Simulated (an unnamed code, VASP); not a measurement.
SnTe in VASP and in the unnamed code

```
Sn Te
1.0
     3.90470    0.00000    0.00000
     0.00000    3.90470    0.00000
     0.00000    0.00000    3.90470
Sn Te
1 1
Direct
  0.00000 0.00000 0.00000
  0.50000 0.50000 0.44878
```

Change from the starting cell: all Te atoms moved -0.200 Å, as atom 2 along Cartesian [0 0 1].

Alike in both runs: task single point; functional r2SCAN; k mesh 12 × 12 × 12; occupations gaussian, width 0.15 eV; no spin polarisation.

```csv
,VASP,unnamed code
version,VASP 6.6.1,unnamed code
potentials or method,"VASP PAW PBE potentials, release 64 (Sn_d, Te)","scalar-relativistic, plane waves, PAW"
plane-wave cutoff (eV),550,500
valence electrons in the cell,20,30
```

The unnamed code gave:

| Property | Result |
| --- | --- |
| gap on the k mesh at the Fermi level (eV) | none |
| pressure (GPa) | -0.2 |
| traceless stress, the component that is largest in VASP (GPa) | 0.23 |
| rms of the force components (eV/Å) | 0.128 |

Q: Which values does VASP return?

A: gap on the k mesh at the Fermi level (eV): none; pressure (GPa): -0.2; traceless stress, the component that is largest in VASP (GPa): 0.22; rms of the force components (eV/Å): 0.126.

VASP's potentials were made for PBE, not for r2SCAN. Atom by atom the forces differ by 0.002 eV/Å (rms over components). A gap of «none» marks a metal or a gap that the smearing closes. VASP's potentials hold 20 valence electrons a cell and the unnamed code's 30, so a difference there can come from the potentials and not from the codes.

Neither program's run includes spin-orbit coupling.
